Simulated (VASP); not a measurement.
# Si24H8F: single point with PBE+D3(BJ)

System: Si24H8F, a slab with vacuum.

```
Si H F
1.0
     7.68059    7.68059    0.00000
    -7.68059    7.68059    0.00000
     0.00000    0.00000   23.42765
Si H F
48 16 2
Direct
  0.68741 0.31304 0.40945
  0.81538 0.68116 0.40977
  0.05009 0.94978 0.42800
  0.31869 0.18480 0.40967
  0.96402 0.53910 0.43954
  0.20820 0.79187 0.42675
  0.46099 0.03657 0.43912
  0.54113 0.45891 0.43895
  0.87620 0.38989 0.37757
  0.88281 0.87185 0.37569
  0.12800 0.11709 0.37574
  0.38865 0.37586 0.37771
  0.11472 0.62761 0.37767
  0.37251 0.88532 0.37767
  0.61040 0.12429 0.37729
  0.62422 0.61145 0.37777
  0.99915 0.25198 0.32372
  0.00439 0.74958 0.31273
  0.25013 0.99537 0.31277
  0.49911 0.24973 0.31245
  0.24958 0.49985 0.32479
  0.50021 0.75044 0.32478
  0.74810 0.00083 0.32366
  0.75015 0.50058 0.31254
  0.87333 0.12674 0.26453
  0.87748 0.62486 0.25715
  0.12407 0.87567 0.25554
  0.37480 0.12232 0.25717
  0.12697 0.37386 0.26425
  0.37360 0.62640 0.26503
  0.62613 0.87306 0.26422
  0.62293 0.37696 0.25662
  0.75077 0.24924 0.20262
  0.74935 0.75099 0.20258
  0.99613 0.00389 0.20253
  0.24896 0.25065 0.20258
  0.00352 0.49700 0.20271
  0.25193 0.74805 0.20224
  0.50294 0.99652 0.20272
  0.49588 0.50415 0.20266
  0.87500 0.37500 0.14551
  0.87500 0.87500 0.14551
  0.12500 0.12500 0.14551
  0.37500 0.37500 0.14551
  0.12500 0.62500 0.14551
  0.37500 0.87500 0.14551
  0.62500 0.12500 0.14551
  0.62500 0.62500 0.14551
  0.95163 0.29837 0.10671
  0.79837 0.45163 0.10671
  0.95163 0.79837 0.10671
  0.79837 0.95163 0.10671
  0.20163 0.04837 0.10671
  0.04837 0.20163 0.10671
  0.45163 0.29837 0.10671
  0.29837 0.45163 0.10671
  0.20163 0.54837 0.10671
  0.04837 0.70163 0.10671
  0.45163 0.79837 0.10671
  0.29837 0.95163 0.10671
  0.70163 0.04837 0.10671
  0.54837 0.20163 0.10671
  0.70163 0.54837 0.10671
  0.54837 0.70163 0.10671
  0.24329 0.75656 0.49243
  0.01144 0.98827 0.49280
```

```yaml
Program: VASP 6.6.1
Task: single point
Functional: PBE
Dispersion: D3(BJ)
Potentials_or_basis: VASP PAW PBE potentials, release 64 (Si, H, F)
Cutoff: 520 eV
k_mesh: 1 × 1 × 1
Occupations: gaussian, width 0.03 eV
Spin: no spin polarisation
```

```json
{
 "Largest force": "0.339 eV/Å",
 "Dispersion energy per atom": "-0.190 eV"
}
```

Forces in eV/Å, atoms in the order of the input:
```
Si   0.001 -0.003 -0.009
Si  -0.002  0.000 -0.006
Si   0.078  0.000 -0.209
Si  -0.006  0.001 -0.007
Si  -0.002  0.002 -0.004
Si  -0.072  0.000 -0.202
Si   0.003  0.000  0.002
Si  -0.004  0.001 -0.003
Si  -0.004 -0.005 -0.005
Si   0.005 -0.002 -0.003
Si   0.004  0.001 -0.003
Si   0.003 -0.003 -0.001
Si  -0.003 -0.002  0.001
Si  -0.004 -0.001 -0.001
Si  -0.003  0.005  0.001
Si   0.003  0.002 -0.001
Si  -0.002  0.001  0.003
Si   0.001  0.001  0.000
Si   0.001  0.000 -0.001
Si  -0.001  0.001 -0.001
Si   0.000  0.000 -0.002
Si   0.001  0.000 -0.002
Si  -0.002  0.000  0.003
Si   0.001  0.004  0.001
Si   0.000  0.000 -0.001
Si  -0.002 -0.002  0.000
Si  -0.001  0.002  0.000
Si  -0.001  0.002 -0.001
Si   0.001 -0.001  0.001
Si   0.001  0.000 -0.001
Si   0.002  0.000  0.001
Si   0.003 -0.001  0.003
Si   0.001  0.000  0.000
Si  -0.001  0.001  0.000
Si   0.003 -0.001  0.000
Si  -0.001 -0.001  0.001
Si  -0.001 -0.001 -0.001
Si  -0.001  0.000  0.001
Si  -0.002  0.001 -0.001
Si   0.006 -0.001 -0.003
Si   0.266  0.028 -0.036
Si  -0.308 -0.012 -0.095
Si  -0.308  0.013 -0.100
Si  -0.272 -0.013 -0.050
Si   0.317  0.007 -0.120
Si   0.315 -0.007 -0.119
Si   0.263 -0.028 -0.033
Si  -0.274  0.014 -0.053
H   -0.277 -0.019  0.002
H    0.255  0.020  0.085
H   -0.254  0.035  0.089
H    0.282 -0.028 -0.006
H   -0.254 -0.034  0.089
H    0.282  0.026 -0.006
H   -0.254  0.031  0.086
H    0.286 -0.043  0.007
H   -0.292  0.010 -0.013
H    0.256 -0.014  0.083
H   -0.292 -0.012 -0.012
H    0.256  0.014  0.083
H   -0.277  0.017  0.002
H    0.255 -0.019  0.085
H   -0.254 -0.031  0.086
H    0.287  0.043  0.006
F    0.072  0.000  0.189
F   -0.077  0.000  0.202
```

Levels at points of the mesh, in eV from the Fermi level:
```csv
k point,band 109,band 110,band 111,band 112,band 113,band 114
"(0.00, 0.00, 0.00)",-0.43,-0.27,-0.17,0.31,0.95,1.03
```

Run time: 23 min on 1 thread of Oxide Virtual Turin-like Processor, on a shared host, peak memory 1.9 GiB.

Caveat: the k points lie up to 0.58 Å⁻¹ apart; there is no dipole correction, which matters where the two faces differ.
